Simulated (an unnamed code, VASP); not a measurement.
# One calculation of HfC, two programs

```
Hf C
1.0
     3.20430    0.00000    0.00000
    -1.60215    2.77500    0.00000
     0.00000    0.00000    2.88394
Hf C
1 1
Direct
  0.00000 0.00000 0.00000
  0.66667 0.33333 0.50000
```

Alike in both runs: task single point; functional PBEsol; k mesh 12 × 12 × 10; occupations gaussian, width 0.05 eV; no spin polarisation.

|  | VASP | unnamed code |
| --- | --- | --- |
| version | VASP 6.6.1 | unnamed code |
| potentials or method | VASP PAW PBE potentials, release 64 (Hf_pv, C) | scalar-relativistic, plane waves, PAW |
| plane-wave cutoff (eV) | 520 | 420 |
| valence electrons in the cell | 14 | 30 |

The unnamed code gave:

* gap on the k mesh at the Fermi level (eV): none
* pressure (GPa): 0.0
* traceless stress, the component that is largest in VASP (GPa): -0.01

Q: What did VASP give for the same quantities?

A: gap on the k mesh at the Fermi level (eV): none; pressure (GPa): -0.6; traceless stress, the component that is largest in VASP (GPa): -0.36.

VASP's potentials were made for PBE, not for PBEsol. A gap of «none» marks a metal or a gap that the smearing closes. VASP's potentials hold 14 valence electrons a cell and the unnamed code's 30, so a difference there can come from the potentials and not from the codes.

Neither program's run includes spin-orbit coupling.

Time and hardware:

- unnamed code: 12 s of wall time on 4 threads (processor not recorded), started by `dft run input.yaml --threads 4 --pin off --max-ram 4096MiB --backend cpu --events-out ev --progress --plain --runs-dir out`.

Each run was timed once on a host shared with other jobs, which can slow it. A time includes anything else that the run computed. The unnamed code was a development build.
